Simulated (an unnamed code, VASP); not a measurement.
One calculation of MgS, two programs

INCAR

```
SYSTEM = MgS
PREC = Accurate ; ENCUT = 600
EDIFF = 1E-6 ; ISMEAR = 0
SIGMA = 0.1 ; LREAL = .FALSE.
LASPH = .TRUE. ; NELM = 60
ALGO = Normal ; ISIF = 3
LWAVE = .FALSE. ; LCHARG = .FALSE.
GGA = PE ; IBRION = 2
NSW = 90 ; EDIFFG = -0.04
```

Contents of KPOINTS:

```
regular mesh
0
G
  6 6 4
  0 0 0
```

POSCAR

```
MgS
1.0
    3.1198067000      0.0000000000      0.0000000000
    0.0000000000      3.1198067000      0.0000000000
    0.0000000000      0.0000000000      4.2301085700
Mg S
1 1
Direct
    0.0000000000      0.0000000000      0.0000000000
    0.5000000000      0.5000000000      0.5000000000
```

Input for the unnamed code:

```yaml
crystal:
  lattice:
    - [3.1198067, 0.0, 0.0]
    - [0.0, 3.1198067, 0.0]
    - [0.0, 0.0, 4.23010857]
  atoms:
    - { symbol: Mg, position: [0.0, 0.0, 0.0] }
    - { symbol: S, position: [0.5, 0.5, 0.5] }
basis:
  ecutwfc: 420
kpoints:
  mp_grid: { grid: [6, 6, 4] }
hamiltonian:
  xc: pbe
scf:
  occupations: { method: gaussian, width: 0.1 }
  lower_state_search: "off"
output:
  forces: true
  stress: true
  eigenvalues: true
relax:
  adjacent_minimum: "off"
  f_tol: 0.04
  max_steps: 70
  cell: { stress_tol: 0.4 }
```

Alike in both runs: task relaxation of cell and atoms; functional PBE; k mesh 6 × 6 × 4; occupations gaussian, width 0.1 eV; no spin polarisation.

|  | VASP | unnamed code |
| --- | --- | --- |
| version | VASP 6.6.1 | unnamed code |
| potentials or method | VASP PAW PBE potentials, release 64 (Mg, S), cutoff 600 eV | scalar-relativistic, plane waves, PAW |
| valence electrons in the cell | 8 | 16 |

The unnamed code gave:

| Item | Value |
| --- | --- |
| gap on the k mesh at the Fermi level, each at its own relaxed structure (eV) | none |
| relaxed volume (Å³/atom) | 17.54 |
| relaxed cell length with the largest relative difference (Å) | 3.288 |

Task: Which values does VASP return?

Result: gap on the k mesh at the Fermi level, each at its own relaxed structure (eV): none; relaxed volume (Å³/atom): 17.46; relaxed cell length with the largest relative difference (Å): 3.281.

A gap of «none» marks a metal or a gap that the smearing closes. VASP's potentials hold 8 valence electrons a cell and the unnamed code's 16, so a difference there can come from the potentials and not from the codes.

The k mesh is coarse, so the values compare programs but aren't converged. Noted on VASP's run: the volume moved by over 15 %.

Time and hardware:

|  | unnamed code | VASP |
| --- | --- | --- |
| wall time | 5 s | not given |
| run on | 1 thread | 1 core |
| processor | Intel Xeon 6975P-C (Granite Rapids) | Intel Xeon 8259CL |
| launch command | `dft run input.yaml --threads 1 --pin off --max-ram 2560MiB --backend cpu --events-out ev --progress --plain --runs-dir out` | `mpirun -np 1 vasp_std > vasp.out` |

Each run was timed once on a shared host, so it is rough. The unnamed code's time covers its whole relaxation, of 8 steps. The unnamed code was a development build. These times show the scale of the cost.
